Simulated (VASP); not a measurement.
# AlN (P1) in VASP: a series of runs

Runs on AlN. Level: PBE. Tasks: single point.

All numbers are computed with VASP 6.6.1; they aren't measurements. Logs are shortened: lines on timing, memory, paths and dates and some standing lists are left out, and cuts for length are marked.

### Step 1. The cell of the first run

The typed cell holds 4 atoms: a = 3.130 Å, b = 3.130 Å, c = 5.018 Å, α = 90.00°, β = 90.00°, γ = 120.00°.

### Step 2. Single point, PBE (atom 3 (N) moved -0.400 Å along Cartesian [1 1 0])

INCAR reads:

```
PREC = Accurate ; ENCUT = 520
EDIFF = 1E-7 ; ISMEAR = 0
SIGMA = 0.05 ; LREAL = False
LASPH = True ; NELM = 100
ALGO = Normal ; ISIF = 2
LWAVE = False ; LCHARG = False
GGA = PE ; NBANDS = 16
```

KPOINTS reads:

```
Automatic mesh
0
Gamma
  12 12 6
```

POSCAR reads:

```
AlN
1.0
    3.1302395629      0.0000000000      0.0000000000
   -1.5651197815      2.7108669814      0.0000000000
    0.0000000000      0.0000000000      5.0179796548
Al N
2 2
Direct
    0.3333333333      0.6666666667      0.0017287175
    0.6666666667      0.3333333333      0.5017287175
    0.1908068526      0.5623300414      0.3832712825
    0.6666666667      0.3333333333      0.8832712825
```

Potentials or basis: VASP PAW PBE potentials, release 64 (Al, N).

Run with:

```
> cat potpaw_PBE.64/Al/POTCAR potpaw_PBE.64/N/POTCAR > POTCAR
> mpirun -np 1 vasp_std > vasp.out
```

OUTCAR:

```text
PREC = Accurate
   ENCUT = 520
   EDIFF = 1E-7
   ISMEAR = 0
   LREAL = False
   LASPH = True
   NELM = 100
   ISIF = 2
   GGA = PE

 ion  position               nearest neighbor table
   1  0.333  0.667  0.002-   4 1.90   4 1.90   4 1.90   3 1.96   2 3.09   2 3.09   2 3.09   2 3.09
                             2 3.09   2 3.09
   2  0.667  0.333  0.502-   3 1.54   4 1.91   3 2.04   3 2.19   1 3.09   1 3.09   1 3.09   1 3.09
                             1 3.09   1 3.09
   3  0.191  0.562  0.383-   2 1.54   1 1.96   2 2.04   2 2.19
   4  0.667  0.333  0.883-   1 1.90   1 1.90   1 1.90   2 1.91

  LATTYP: Found a hexagonal cell.
 ALAT       =     3.1302395629
 C/A-ratio  =     1.6030656932

  Lattice vectors:

 A1 = (   3.1302395629,   0.0000000000,   0.0000000000)
 A2 = (  -1.5651197815,   2.7108669814,   0.0000000000)
 A3 = (   0.0000000000,   0.0000000000,   5.0179796548)

Analysis of symmetry for initial positions (statically):
=====================================================================
 Subroutine PRICEL returns:
 Original cell was already a primitive cell.

 Routine SETGRP: Setting up the symmetry group for a
 hexagonal supercell.

 Subroutine GETGRP returns: Found  1 space group operations
 (whereof  1 operations were pure point group operations)
 out of a pool of 24 trial point group operations.

The static configuration has the point symmetry C_1 .

Analysis of symmetry for dynamics (positions and initial velocities):
=====================================================================
 Subroutine PRICEL returns:
 Original cell was already a primitive cell.

 Routine SETGRP: Setting up the symmetry group for a
 hexagonal supercell.

 Subroutine GETGRP returns: Found  1 space group operations
 (whereof  1 operations were pure point group operations)
 out of a pool of 24 trial point group operations.

The dynamic configuration has the point symmetry C_1 .

 Subroutine INISYM returns: Found  1 space group operations
 (whereof  1 operations are pure point group operations),
 and found     1 'primitive' translations

----------------------------------------------------------------------------------------

                                     Primitive cell

  volume of cell :      42.5809

  direct lattice vectors                    reciprocal lattice vectors
     3.130239563  0.000000000  0.000000000     0.319464367  0.184442838  0.000000000
    -1.565119781  2.710866981  0.000000000     0.000000000  0.368885676  0.000000000
     0.000000000  0.000000000  5.017979655     0.000000000  0.000000000  0.199283391

  length of vectors
     3.130239563  3.130239563  5.017979655     0.368885676  0.368885676  0.199283391

  position of ions in fractional coordinates (direct lattice)
     0.333333333  0.666666667  0.001728718
     0.666666667  0.333333333  0.501728718
     0.190806853  0.562330041  0.383271282
     0.666666667  0.333333333  0.883271282

  ion indices of the primitive-cell ions
   primitive index   ion index
                 1           1
                 2           2
                 3           3
                 4           4

----------------------------------------------------------------------------------------

 KPOINTS: Automatic mesh

Automatic generation of k-mesh.
 Grid dimensions read from file:
 generate k-points for:   12   12    6

 Generating k-lattice:

  Cartesian coordinates                     Fractional coordinates (reciprocal lattice)
     0.026622031  0.015370237  0.000000000     0.083333333 -0.000000000  0.000000000
     0.000000000  0.030740473  0.000000000     0.000000000  0.083333333  0.000000000
     0.000000000  0.000000000  0.033213898     0.000000000  0.000000000  0.166666667

  Length of vectors
     0.030740473  0.030740473  0.033213898

  Shift w.r.t. Gamma in fractional coordinates (k-lattice)
     0.000000000  0.000000000  0.000000000

 Subroutine IBZKPT returns following result:
 ===========================================

 Found    436 irreducible k-points:

 Following reciprocal coordinates:
            Coordinates               Weight
  0.000000  0.000000  0.000000      1.000000
  0.083333  0.000000  0.000000      2.000000
  0.000000  0.083333  0.000000      2.000000
 -0.083333  0.083333  0.000000      2.000000
  0.166667  0.000000  0.000000      2.000000
  0.000000  0.166667  0.000000      2.000000
[... 16 lines left out ...]
  0.166667  0.083333  0.000000      2.000000
 -0.083333  0.250000  0.000000      2.000000
 [... further k-points ...]
   k-points           NKPTS =    436   k-points in BZ     NKDIM =    436   number of bands    NBANDS=     16
   number of dos      NEDOS =    301   number of ions     NIONS =      4
   total plane-waves  NPLWV =  23040
   dimension x,y,z NGX =    24 NGY =   24 NGZ =   40
   dimension x,y,z NGXF=    48 NGYF=   48 NGZF=   80
   ions per type =               2   2
   NGX,Y,Z   is equivalent  to a cutoff of  12.75, 12.75, 13.25 a.u.
   NGXF,Y,Z  is equivalent  to a cutoff of  25.49, 25.49, 26.50 a.u.
 SYSTEM =  unknown system
   PREC   = accura    normal or accurate (medium, high low for compatibility)
   ISTART =      0    job   : 0-new  1-cont  2-samecut
   ICHARG =      2    charge: 1-file 2-atom 10-const
   ISPIN  =      1    spin polarized calculation?
   LNONCOLLINEAR =      F non collinear calculations
   LSORBIT =      F    spin-orbit coupling
   LASPH  =      T    aspherical Exc in radial PAW
   ENCUT  =  520.0 eV  38.22 Ry    6.18 a.u.   5.82  5.82  9.33*2*pi/ulx,y,z
   NELM   =    100;   NELMIN=  2; NELMDL= -5     # of ELM steps
   EDIFF  = 0.1E-06   stopping-criterion for ELM
   LREAL  =      F    real-space projection
   EDIFFG = 0.1E-05   stopping-criterion for IOM
   NSW    =      0    number of steps for IOM
   IBRION =     -1    ionic relax: 0-MD 1-quasi-New 2-CG
   NFREE  =      0    steps in history (QN), initial steepest desc. (CG)
   ISIF   =      2    stress and relaxation
   ISYM   =      2    0-nonsym 1-usesym 2-fastsym
   POTIM  = 0.5000    time-step for ionic-motion
   TEBEG  =    0.0;   TEEND  =   0.0 temperature during run
   PSTRESS=    0.0 pullay stress
   NELECT =      16.0000    total number of electrons
   NUPDOWN=      -1.0000    fix difference up-down
   EMIN   =  10.00;   EMAX   =-10.00  energy-range for DOS
   EFERMI =   0.00;   METHOD = LEGACY
   ISMEAR =     0;   SIGMA  =   0.05  broadening in eV -4-tet -1-fermi 0-gaus
   EFERMI_NEDOS =   21; number of points for ismear=-14 and -15
   IALGO  =     38    algorithm
   IMIX   =      4    mixing-type and parameters
     AMIX     =   0.40;   BMIX     =  1.00
     AMIX_MAG =   1.60;   BMIX_MAG =  1.00
  volume/ion in A,a.u.               =      10.65        71.84
  Fermi-wavevector in a.u.,A,eV,Ry     =   1.181345  2.232418 18.987951  1.395575
  Thomas-Fermi vector in A             =   2.317620
   LORBIT       =      0    0 simple, 1 ext, 2 COOP (PROOUT), +10 PAW based schemes
   GGA     = PE    functional components
   LHFCALC =     F    Hartree Fock is set to
   AEXX    =    0.0000 exact exchange contribution
   IVDW    =     0    specifies the selected vdW correction
   LEPSILON=     F    determine dielectric tensor
   LRPA    =     F    only Hartree local field effects (RPA)
 non-spin polarized calculation
 Gauss-broadening in eV      SIGMA  =   0.05
  energy-cutoff  :      520.00
  volume of cell :       42.58
 maximum number of plane-waves:      1170
   NGX = 11   NGY = 11   NGZ = 19

 number of electron      15.9999999 magnetization

 Free energy of the ion-electron system (eV)
  ---------------------------------------------------
  ext. energy  EPLUGINS =         0.00000000
  ---------------------------------------------------
  free energy    TOTEN  =       -27.97874878 eV

  energy without entropy =      -27.97874878  energy(sigma->0) =      -27.97874878

 E-fermi :   6.4665     XC(G=0): -10.8157

 val. band max:        6.1756134105   @ k =   0.0000   0.0000   0.0000
 cond. band min:       9.7741819863   @ k =   0.0000   0.0000   0.0000
 fundamental gap:      3.5985685758
 Fermi energy:         6.4664900790

 k-point     1 :       0.0000    0.0000    0.0000
  band No.  band energies     occupation
      1      -9.1388      2.00000
      2      -7.0580      2.00000
      3       0.0315      2.00000
      4       4.5574      2.00000
      5       5.3388      2.00000
      6       5.5764      2.00000
[... 8 lines left out ...]
     15      18.7634      0.00000
     16      20.0348      0.00000

 k-point     2 :       0.0833    0.0000    0.0000
  band No.  band energies     occupation
      1      -9.0512      2.00000
      2      -7.0114      2.00000
      3       0.1370      2.00000
      4       4.2342      2.00000
      5       5.1576      2.00000
      6       5.2476      2.00000
[... 8 lines left out ...]
     15      18.6462      0.00000
     16      19.3804      0.00000

 k-point     3 :       0.0000    0.0833    0.0000
  band No.  band energies     occupation
      1      -9.0553      2.00000
      2      -7.0068      2.00000
      3       0.1311      2.00000
      4       4.3660      2.00000
      5       4.9529      2.00000
      6       5.4708      2.00000
[... 8 lines left out ...]
     15      18.8593      0.00000
     16      19.3980      0.00000

 k-point     4 :      -0.0833    0.0833    0.0000
  band No.  band energies     occupation
      1      -9.0539      2.00000
      2      -7.0083      2.00000
      3       0.1333      2.00000
      4       4.2997      2.00000
      5       5.0469      2.00000
      6       5.4393      2.00000
[... 8 lines left out ...]
     15      18.8571      0.00000
     16      19.3137      0.00000

 k-point     5 :       0.1667    0.0000    0.0000
  band No.  band energies     occupation
      1      -8.7956      2.00000
      2      -6.8857      2.00000
      3       0.4490      2.00000
      4       3.4381      2.00000
      5       4.2774      2.00000
      6       4.9278      2.00000
[... 8 lines left out ...]
     15      18.4593      0.00000
     16      19.1171      0.00000

 k-point     6 :       0.0000    0.1667    0.0000
  band No.  band energies     occupation
      1      -8.8136      2.00000
      2      -6.8649      2.00000
      3       0.4226      2.00000
      4       3.5277      2.00000
      5       4.4087      2.00000
      6       4.9190      2.00000
[... 8 lines left out ...]
     15      18.4159      0.00000
     16      19.2477      0.00000
[... 267 lines left out ...]
 k-point    21 :      -0.0833    0.1667    0.0000
  band No.  band energies     occupation
      1      -8.8936      2.00000
      2      -6.9089      2.00000
      3       0.3258      2.00000
      4       3.8943      2.00000
      5       4.4730      2.00000
      6       5.0963      2.00000
[... 8 lines left out ...]
     15      18.3396      0.00000
     16      19.3924      0.00000

 k-point    22 :      -0.1667    0.0833    0.0000
  band No.  band energies     occupation
      1      -8.8812      2.00000
      2      -6.9229      2.00000
      3       0.3438      2.00000
      4       3.6927      2.00000
      5       4.5390      2.00000
      6       5.1159      2.00000
[... 8 lines left out ...]
     15      18.5866      0.00000
     16      18.9320      0.00000

 k-point    23 :       0.1667    0.0833    0.0000
  band No.  band energies     occupation
      1      -8.5592      2.00000
      2      -6.7716      2.00000
      3       0.7403      2.00000
      4       2.9373      2.00000
      5       3.5506      2.00000
      6       4.7132      2.00000
[... 8 lines left out ...]
     15      18.5261      0.00000
     16      19.3251      0.00000

 k-point    24 :      -0.0833    0.2500    0.0000
  band No.  band energies     occupation
      1      -8.5887      2.00000
      2      -6.7361      2.00000
      3       0.6982      2.00000
      4       2.9246      2.00000
      5       3.8311      2.00000
      6       4.6143      2.00000
[... 8 lines left out ...]
     15      19.2248      0.00000
     16      19.8503      0.00000

 [... further k-points ...]

------------------------ aborting loop because EDIFF is reached ----------------------------------------

  FORCE on cell =-STRESS in cart. coord.  units (eV):
  Direction    XX          YY          ZZ          XY          YZ          ZX
  --------------------------------------------------------------------------------------
  -------------------------------------------------------------------------------------
  Total        8.9977670      0.4190177      1.7543239      5.0576108     -2.1870440     -4.8638065
  in kB      338.5561007     15.7662453     66.0093852    190.3011051    -82.2912062   -183.0088908
  external PRESSURE =     140.1105771 kB  Pullay stress =       0.0000000 kB

 VOLUME and BASIS-vectors are now :
 -----------------------------------------------------------------------------
  energy-cutoff  :      520.00
  volume of cell :       42.58
      direct lattice vectors                 reciprocal lattice vectors
     3.130239563  0.000000000  0.000000000     0.319464367  0.184442838  0.000000000
    -1.565119781  2.710866981  0.000000000     0.000000000  0.368885676  0.000000000
     0.000000000  0.000000000  5.017979655     0.000000000  0.000000000  0.199283391

 POSITION                                       TOTAL-FORCE (eV/Angst)
 -----------------------------------------------------------------------------------
     -0.00000      1.80724      0.00867        -0.416183     -0.431484      0.315336
      1.56512      0.90362      2.51766        -9.562381     -4.927800      3.617812
     -0.28284      1.52440      1.92325        10.322965      5.567990     -3.863208
      1.56512      0.90362      4.43224        -0.344401     -0.208706     -0.069940
 -----------------------------------------------------------------------------------
    total drift:                                0.000052      0.000074      0.000672

  FREE ENERGIE OF THE ION-ELECTRON SYSTEM (eV)
  ---------------------------------------------------
  free  energy   TOTEN  =       -27.9787487843 eV

  energy  without entropy=      -27.9787487843  energy(sigma->0) =      -27.97874878
```

It took 5.2 min on 1 thread of Oxide Virtual Turin-like, shared host; peak memory 0.32 GiB.

What came out:

```yaml
Free_energy: -27.9787 eV
Pressure: 14.0 GPa
Largest_force: 12.349 eV/Å
Band_gap_on_the_k_mesh: 3.60 eV
```

Forces on the atoms (eV/Å):
```
Al  -0.416 -0.431  0.315
Al  -9.562 -4.928  3.618
N   10.323  5.568 -3.863
N   -0.344 -0.209 -0.070
```

Stress tensor (GPa, compression positive):
```
 33.86  19.03 -18.30
 19.03   1.58  -8.23
-18.30  -8.23   6.60
```

Caveat: the cell differs from its parent crystal (atom 3 (N) moved -0.400 Å along Cartesian [1 1 0]); the stress differs along the axes, from 2 to 34 GPa; forces of over 1 eV/Å act on the atoms, so gaps and moduli don't describe the material at rest.

(Continued in part 2 of 2.)
